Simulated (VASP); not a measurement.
Hf7MgO15 (a cell with a defect): single point with PBE

The system is Hf7MgO15 (a cell with a defect).

```
Hf Mg O
1.0
    -0.89291    5.21249    5.27760
     4.26871    0.00000    5.27256
     5.16162    5.21249   -0.00503
Hf Mg O
7 1 15
Direct
  0.44675 0.26511 0.00933
  0.96997 0.74937 0.49424
  0.02199 0.77895 0.93550
  0.51781 0.29397 0.43652
  0.05965 0.23377 0.49168
  0.55371 0.72746 0.00956
  0.98673 0.22395 0.05356
  0.47247 0.70523 0.56080
  0.12510 0.85213 0.60820
  0.64232 0.33790 0.10175
  0.10955 0.41366 0.13528
  0.80538 0.55184 0.55127
  0.37013 0.66575 0.89078
  0.85383 0.15121 0.40389
  0.40596 0.07948 0.40333
  0.88729 0.59340 0.86436
  0.29781 0.02094 0.07165
  0.05614 0.13335 0.79688
  0.54992 0.61530 0.30317
  0.21268 0.49010 0.41708
  0.69877 0.97380 0.94005
  0.44383 0.35558 0.70794
  0.94999 0.88783 0.18885
```

```yaml
Program: VASP 6.6.1
Task: single point
Functional: PBE
Potentials_or_basis: VASP PAW PBE potentials, release 64 (Hf_pv, Mg, O)
Cutoff: 520 eV
k_mesh: 1 × 1 × 1
Occupations: fermi-dirac, width 0.01 eV
Spin: no spin polarisation
```

The pressure is -4.6 GPa and the largest force is 0.226 eV/Å.

Forces in eV/Å, atoms in the order of the input:
```
Hf  -0.066 -0.047 -0.035
Hf  -0.125  0.020  0.022
Hf   0.032 -0.043  0.047
Hf   0.061 -0.173  0.133
Hf   0.039  0.084  0.027
Hf   0.074  0.106 -0.029
Hf  -0.064  0.009 -0.066
Mg  -0.016 -0.010 -0.022
O    0.091 -0.050 -0.061
O    0.066  0.008 -0.008
O   -0.061 -0.006  0.023
O   -0.060  0.075  0.107
O    0.023  0.038 -0.031
O   -0.027 -0.027 -0.010
O    0.097 -0.027  0.057
O    0.057  0.031 -0.023
O   -0.016 -0.028  0.046
O    0.014 -0.030 -0.031
O   -0.113 -0.060 -0.078
O    0.032  0.046 -0.046
O    0.023  0.011 -0.041
O   -0.038  0.046 -0.029
O   -0.023  0.027  0.049
```

Stress tensor (GPa, compression positive):
```
-3.60 -0.61 -0.11
-0.61 -2.52 -3.34
-0.11 -3.34 -7.62
```

Levels at points of the mesh, in eV from the Fermi level:
```
           k point  band 79  band 80  band 81  band 82  band 83  band 84
(0.00, 0.00, 0.00)    -0.75    -0.54    -0.26     2.87     4.15     4.29
```

Run time: 75 s on 1 thread of Intel Xeon 8481C, with other jobs on the host, peak memory 0.39 GiB.

Caveat: the k points lie up to 1.11 Å⁻¹ apart, too coarse for converged energies, forces and pressures; spin-orbit coupling is left out, which moves the levels of the heavy elements.
